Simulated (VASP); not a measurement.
# MgO (rocksalt type) (Fm-3m) in VASP: notebook

The runs below take MgO (rocksalt type) through single point, with PBEsol, r2SCAN.

All numbers are computed with VASP 6.6.1; they aren't measurements. Logs are shortened: lines on timing, memory, paths and dates and some standing lists are left out, and cuts for length are marked.

## (1) The cell of the first run

The structure is cubic, space group Fm-3m (No. 225). The conventional cell has a = 4.254 Å, b = 4.254 Å, c = 4.254 Å, α = 90.00°, β = 90.00°, γ = 90.00°. Within 2.8 Å of Mg (site symmetry m-3m) lie 6 O at 2.13 Å. Within 2.8 Å of O (site symmetry m-3m) lie 6 Mg at 2.13 Å.

## (2) Single point, PBEsol

Input file INCAR:

```
SYSTEM = MgO
ALGO     = Normal         ! electronic algorithm
EDIFF    = 1E-6           ! SCF threshold, eV
ENCUT    = 600            ! plane-wave cutoff, eV
GGA      = PS             ! functional
GGA_COMPAT= .False.      
ISIF     = 2              ! what is computed and relaxed
ISMEAR   = -1             ! smearing method
LASPH    = .True.         ! aspherical terms in the spheres
LCHARG   = .False.        ! write CHGCAR
LREAL    = .False.        ! projectors in reciprocal space
LWAVE    = .False.        ! write WAVECAR
NBANDS   = 11             ! bands
NELM     = 120            ! most SCF steps
PREC     = Accurate       ! precision mode
SIGMA    = 0.05           ! smearing width, eV
```

Input file KPOINTS:

```
k-points
0
Gamma
  16 16 16
  0 0 0
```

Input file POSCAR:

```
MgO
1.0
    0.0000000000      2.1269184909      2.1269184909
    2.1269184909      0.0000000000      2.1269184909
    2.1269184909      2.1269184909      0.0000000000
Mg O
1 1
Direct
    0.0000000000      0.0000000000      0.0000000000
    0.5000000000      0.5000000000      0.5000000000
```

Potentials or basis: VASP PAW PBE potentials, release 64 (Mg, O).

Run with:

```console
cat potpaw_PBE.64/Mg/POTCAR potpaw_PBE.64/O/POTCAR > POTCAR
mpirun -np 1 vasp_std > vasp.out
```

OUTCAR:

```text
SYSTEM = MgO
   EDIFF = 1E-6
   ENCUT = 600
   GGA = PS
   ISIF = 2
   ISMEAR = -1
   LASPH = .True.
   LREAL = .False.
   NELM = 120
   PREC = Accurate

 ion  position               nearest neighbor table
   1  0.000  0.000  0.000-   2 2.13   2 2.13   2 2.13   2 2.13   2 2.13   2 2.13
   2  0.500  0.500  0.500-   1 2.13   1 2.13   1 2.13   1 2.13   1 2.13   1 2.13

  LATTYP: Found a face centered cubic cell.
 ALAT       =     4.2538369818

  Lattice vectors:

 A1 = (   0.0000000000,   2.1269184909,   2.1269184909)
 A2 = (   2.1269184909,   0.0000000000,   2.1269184909)
 A3 = (   2.1269184909,   2.1269184909,   0.0000000000)

Analysis of symmetry for initial positions (statically):
=====================================================================
 Subroutine PRICEL returns:
 Original cell was already a primitive cell.

 Routine SETGRP: Setting up the symmetry group for a
 face centered cubic supercell.

 Subroutine GETGRP returns: Found 48 space group operations
 (whereof 48 operations were pure point group operations)
 out of a pool of 48 trial point group operations.

The static configuration has the point symmetry O_h .

Analysis of symmetry for dynamics (positions and initial velocities):
=====================================================================
 Subroutine PRICEL returns:
 Original cell was already a primitive cell.

 Routine SETGRP: Setting up the symmetry group for a
 face centered cubic supercell.

 Subroutine GETGRP returns: Found 48 space group operations
 (whereof 48 operations were pure point group operations)
 out of a pool of 48 trial point group operations.

The dynamic configuration has the point symmetry O_h .

 Subroutine INISYM returns: Found 48 space group operations
 (whereof 48 operations are pure point group operations),
 and found     1 'primitive' translations

----------------------------------------------------------------------------------------

                                     Primitive cell

  volume of cell :      19.2434

  direct lattice vectors                    reciprocal lattice vectors
     0.000000000  2.126918491  2.126918491    -0.235081881  0.235081881  0.235081881
     2.126918491  0.000000000  2.126918491     0.235081881 -0.235081881  0.235081881
     2.126918491  2.126918491  0.000000000     0.235081881  0.235081881 -0.235081881

  length of vectors
     3.007916976  3.007916976  3.007916976     0.407173762  0.407173762  0.407173762

  position of ions in fractional coordinates (direct lattice)
     0.000000000  0.000000000  0.000000000
     0.500000000  0.500000000  0.500000000

  ion indices of the primitive-cell ions
   primitive index   ion index
                 1           1
                 2           2

----------------------------------------------------------------------------------------

 KPOINTS: k-points

Automatic generation of k-mesh.
 Grid dimensions read from file:
 generate k-points for:   16   16   16

 Generating k-lattice:

  Cartesian coordinates                     Fractional coordinates (reciprocal lattice)
    -0.014692618  0.014692618  0.014692618     0.062500000  0.000000000  0.000000000
     0.014692618 -0.014692618  0.014692618     0.000000000  0.062500000  0.000000000
     0.014692618  0.014692618 -0.014692618     0.000000000  0.000000000  0.062500000

  Length of vectors
     0.025448360  0.025448360  0.025448360

  Shift w.r.t. Gamma in fractional coordinates (k-lattice)
     0.000000000  0.000000000  0.000000000

 Subroutine IBZKPT returns following result:
 ===========================================

 Found    145 irreducible k-points:

 Following reciprocal coordinates:
            Coordinates               Weight
  0.000000  0.000000  0.000000      1.000000
  0.062500  0.000000  0.000000      8.000000
  0.125000  0.000000  0.000000      8.000000
  0.187500  0.000000  0.000000      8.000000
  0.250000  0.000000  0.000000      8.000000
  0.312500  0.000000  0.000000      8.000000
[... 16 lines left out ...]
 -0.125000  0.062500  0.000000     24.000000
 -0.062500  0.062500  0.000000     12.000000
 [... further k-points ...]
   k-points           NKPTS =    145   k-points in BZ     NKDIM =    145   number of bands    NBANDS=     11
   number of dos      NEDOS =    301   number of ions     NIONS =      2
   total plane-waves  NPLWV =  13824
   dimension x,y,z NGX =    24 NGY =   24 NGZ =   24
   dimension x,y,z NGXF=    48 NGYF=   48 NGZF=   48
   ions per type =               1   1
   NGX,Y,Z   is equivalent  to a cutoff of  13.26, 13.26, 13.26 a.u.
   NGXF,Y,Z  is equivalent  to a cutoff of  26.53, 26.53, 26.53 a.u.
 SYSTEM =  MgO
   PREC   = accura    normal or accurate (medium, high low for compatibility)
   ISTART =      0    job   : 0-new  1-cont  2-samecut
   ICHARG =      2    charge: 1-file 2-atom 10-const
   ISPIN  =      1    spin polarized calculation?
   LNONCOLLINEAR =      F non collinear calculations
   LSORBIT =      F    spin-orbit coupling
   LASPH  =      T    aspherical Exc in radial PAW
   ENCUT  =  600.0 eV  44.10 Ry    6.64 a.u.   6.01  6.01  6.01*2*pi/ulx,y,z
   NELM   =    120;   NELMIN=  2; NELMDL= -5     # of ELM steps
   EDIFF  = 0.1E-05   stopping-criterion for ELM
   LREAL  =      F    real-space projection
   EDIFFG = 0.1E-04   stopping-criterion for IOM
   NSW    =      0    number of steps for IOM
   IBRION =     -1    ionic relax: 0-MD 1-quasi-New 2-CG
   NFREE  =      0    steps in history (QN), initial steepest desc. (CG)
   ISIF   =      2    stress and relaxation
   ISYM   =      2    0-nonsym 1-usesym 2-fastsym
   POTIM  = 0.5000    time-step for ionic-motion
   TEBEG  =    0.0;   TEEND  =   0.0 temperature during run
   PSTRESS=    0.0 pullay stress
   NELECT =       8.0000    total number of electrons
   NUPDOWN=      -1.0000    fix difference up-down
   EMIN   =  10.00;   EMAX   =-10.00  energy-range for DOS
   EFERMI =   0.00;   METHOD = LEGACY
   ISMEAR =    -1;   SIGMA  =   0.05  broadening in eV -4-tet -1-fermi 0-gaus
   EFERMI_NEDOS =   21; number of points for ismear=-14 and -15
   IALGO  =     38    algorithm
   IMIX   =      4    mixing-type and parameters
     AMIX     =   0.40;   BMIX     =  1.00
     AMIX_MAG =   1.60;   BMIX_MAG =  1.00
  volume/ion in A,a.u.               =       9.62        64.93
  Fermi-wavevector in a.u.,A,eV,Ry     =   1.221830  2.308923 20.311697  1.492868
  Thomas-Fermi vector in A             =   2.356998
   LORBIT       =      0    0 simple, 1 ext, 2 COOP (PROOUT), +10 PAW based schemes
   GGA     = PS    functional components
   LHFCALC =     F    Hartree Fock is set to
   AEXX    =    0.0000 exact exchange contribution
   IVDW    =     0    specifies the selected vdW correction
   LEPSILON=     F    determine dielectric tensor
   LRPA    =     F    only Hartree local field effects (RPA)
 non-spin polarized calculation
  energy-cutoff  :      600.00
  volume of cell :       19.24
 maximum number of plane-waves:       660
   NGX = 13   NGY = 13   NGZ = 13

 number of electron       8.0000004 magnetization

 Free energy of the ion-electron system (eV)
  ---------------------------------------------------
  ext. energy  EPLUGINS =         0.00000000
  ---------------------------------------------------
  free energy    TOTEN  =       -12.50705365 eV

  energy without entropy =      -12.50705365  energy(sigma->0) =      -12.50705365

 E-fermi :   3.9155     XC(G=0): -11.1677

 val. band max:        2.8467636626   @ k =   0.0000   0.0000   0.0000
 cond. band min:       7.2019350760   @ k =   0.0000   0.0000   0.0000
 fundamental gap:      4.3551714134
 Fermi energy:         3.9155050503

 k-point     1 :       0.0000    0.0000    0.0000
  band No.  band energies     occupation
      1     -14.2075      2.00000
      2       2.8468      2.00000
      3       2.8468      2.00000
      4       2.8468      2.00000
      5       7.2019      0.00000
      6      18.3165      0.00000
      7      18.3165      0.00000
      8      18.3165      0.00000
      9      22.0812      0.00000
     10      23.9311      0.00000
     11      23.9311      0.00000

 k-point     2 :       0.0625    0.0000    0.0000
  band No.  band energies     occupation
      1     -14.1670      2.00000
      2       2.5658      2.00000
      3       2.8208      2.00000
      4       2.8208      2.00000
      5       7.4762      0.00000
      6      17.7044      0.00000
      7      18.4107      0.00000
      8      18.4107      0.00000
      9      22.8724      0.00000
     10      23.5510      0.00000
     11      23.5510      0.00000

 k-point     3 :       0.1250    0.0000    0.0000
  band No.  band energies     occupation
      1     -14.0496      2.00000
      2       1.8869      2.00000
      3       2.7474      2.00000
      4       2.7474      2.00000
      5       8.1267      0.00000
      6      16.6338      0.00000
      7      18.6600      0.00000
      8      18.6600      0.00000
      9      22.9182      0.00000
     10      22.9182      0.00000
     11      24.1804      0.00000

 k-point     4 :       0.1875    0.0000    0.0000
  band No.  band energies     occupation
      1     -13.8670      2.00000
      2       1.0517      2.00000
      3       2.6404      2.00000
      4       2.6404      2.00000
      5       8.8879      0.00000
      6      15.7003      0.00000
      7      18.9523      0.00000
      8      18.9523      0.00000
      9      22.4967      0.00000
     10      22.4967      0.00000
     11      24.5381      0.00000
[... 239 lines left out ...]
 k-point    22 :      -0.1875    0.0625    0.0000
  band No.  band energies     occupation
      1     -13.7652      2.00000
      2       0.7239      2.00000
      3       2.4381      2.00000
      4       2.6320      2.00000
      5       9.2878      0.00000
      6      15.3257      0.00000
      7      18.8125      0.00000
      8      19.2376      0.00000
      9      21.6321      0.00000
     10      23.0575      0.00000
     11      24.9857      0.00000

 k-point    23 :      -0.1250    0.0625    0.0000
  band No.  band energies     occupation
      1     -13.9622      2.00000
      2       1.5193      2.00000
      3       2.5851      2.00000
      4       2.7356      2.00000
      5       8.5473      0.00000
      6      16.0960      0.00000
      7      18.7083      0.00000
      8      18.8993      0.00000
      9      22.0115      0.00000
     10      23.1987      0.00000
     11      24.8774      0.00000

 k-point    24 :      -0.0625    0.0625    0.0000
  band No.  band energies     occupation
      1     -14.1010      2.00000
      2       2.1953      2.00000
      3       2.7214      2.00000
      4       2.8027      2.00000
      5       7.8693      0.00000
      6      17.0182      0.00000
      7      18.5308      0.00000
      8      18.5733      0.00000
      9      22.7317      0.00000
     10      23.5382      0.00000
     11      23.8214      0.00000

 [... further k-points ...]

------------------------ aborting loop because EDIFF is reached ----------------------------------------

  FORCE on cell =-STRESS in cart. coord.  units (eV):
  Direction    XX          YY          ZZ          XY          YZ          ZX
  --------------------------------------------------------------------------------------
  -------------------------------------------------------------------------------------
  Total       -0.5926226     -0.5926226     -0.5926226     -0.0000000     -0.0000000      0.0000000
  in kB      -49.3408067    -49.3408067    -49.3408067     -0.0000000     -0.0000000      0.0000000
  external PRESSURE =     -49.3408067 kB  Pullay stress =       0.0000000 kB

 VOLUME and BASIS-vectors are now :
 -----------------------------------------------------------------------------
  energy-cutoff  :      600.00
  volume of cell :       19.24
      direct lattice vectors                 reciprocal lattice vectors
     0.000000000  2.126918491  2.126918491    -0.235081881  0.235081881  0.235081881
     2.126918491  0.000000000  2.126918491     0.235081881 -0.235081881  0.235081881
     2.126918491  2.126918491  0.000000000     0.235081881  0.235081881 -0.235081881

 POSITION                                       TOTAL-FORCE (eV/Angst)
 -----------------------------------------------------------------------------------
      0.00000      0.00000      0.00000        -0.000000     -0.000000      0.000000
      2.12692      2.12692      2.12692         0.000000      0.000000     -0.000000
 -----------------------------------------------------------------------------------
    total drift:                               -0.000000     -0.000000      0.000000

  FREE ENERGIE OF THE ION-ELECTRON SYSTEM (eV)
  ---------------------------------------------------
  free  energy   TOTEN  =       -12.5070536486 eV

  energy  without entropy=      -12.5070536486  energy(sigma->0) =      -12.50705365
```

Run time: 50 s. Hardware: 1 thread of Intel Xeon 8259CL, shared host; peak memory 0.14 GiB.

What came out:

```
Free energy            : -12.5071 eV
Pressure               : -4.9 GPa
Band gap on the k mesh : 4.36 eV
```

Levels at points of the mesh, in eV from the valence-band top:
```csv
k point,band 1,band 2,band 3,band 4,band 5,band 6,band 7,band 8
"(0.00, 0.00, 0.00)",-17.05,0.00,0.00,0.00,4.36,15.47,15.47,15.47
"(0.50, 0.00, 0.00)",-15.82,-4.55,-0.63,-0.63,7.56,12.17,15.88,15.88
"(0.50, 0.50, 0.00)",-15.56,-4.02,-1.32,-1.32,8.89,9.56,12.66,18.40
```

Caveat: the cell stands under tension; the PAW data sets were made with another functional, which shifts forces and pressure a little.

## (3) Single point, r2SCAN

POSCAR is that of step 2.

Input file INCAR.step1:

```
PREC     = Accurate       # precision mode
ENCUT    = 660            # plane-wave cutoff, eV
ISMEAR   = -1             # smearing method
SIGMA    = 0.05           # smearing width, eV
LREAL    = False          # projectors in reciprocal space
LASPH    = True           # aspherical terms in the spheres
NELM     = 120            # most SCF steps
NBANDS   = 11             # bands
GGA      = PE             # functional
ALGO     = Normal         # electronic algorithm
EDIFF    = 1E-5           # SCF threshold, eV
LWAVE    = True           # write WAVECAR
LCHARG   = False          # write CHGCAR
GGA_COMPAT= False
```

Input file INCAR.step2:

```
PREC     = Accurate       # precision mode
ENCUT    = 660            # plane-wave cutoff, eV
EDIFF    = 1E-6           # SCF threshold, eV
ISMEAR   = -1             # smearing method
SIGMA    = 0.05           # smearing width, eV
LREAL    = False          # projectors in reciprocal space
LASPH    = True           # aspherical terms in the spheres
NELM     = 120            # most SCF steps
ALGO     = Normal         # electronic algorithm
ISIF     = 2              # what is computed and relaxed
LWAVE    = False          # write WAVECAR
LCHARG   = False          # write CHGCAR
METAGGA  = R2SCAN         # meta-GGA
LMIXTAU  = True         
NBANDS   = 11             # bands
ISTART   = 1            
GGA_COMPAT= False
```

Input file KPOINTS:

```
Automatic mesh
0
Gamma
  16 16 16
```

Potentials or basis: VASP PAW PBE potentials, release 64 (Mg, O).

Run with:

```console
cat potpaw_PBE.64/Mg/POTCAR potpaw_PBE.64/O/POTCAR > POTCAR
cp INCAR.step1 INCAR
mpirun -np 1 vasp_std > vasp.out
cp INCAR.step2 INCAR
mpirun -np 1 vasp_std > vasp.out
```

Run time: 8.2 min. Hardware: 1 thread of Intel Xeon 8259CL, shared host; peak memory 0.17 GiB.

The run converged. Its results:

```
Free energy            : -16.1517 eV
Pressure               : -6.8 GPa
Band gap on the k mesh : 5.31 eV
```

Levels at points of the mesh, in eV from the valence-band top:
```
           k point  band 1  band 2  band 3  band 4  band 5  band 6  band 7  band 8  band 9
(0.00, 0.00, 0.00)  -18.05    0.00    0.00    0.00    5.31   16.66   16.66   16.66   20.73
(0.50, 0.00, 0.00)  -16.88   -4.48   -0.64   -0.64    8.61   13.46   17.11   17.11   21.92
(0.50, 0.50, 0.00)  -16.64   -3.98   -1.33   -1.33    9.99   10.73   13.96   19.90   19.90
```

Caveat: the cell stands under tension; the PAW data sets were made with another functional, which shifts forces and pressure a little.
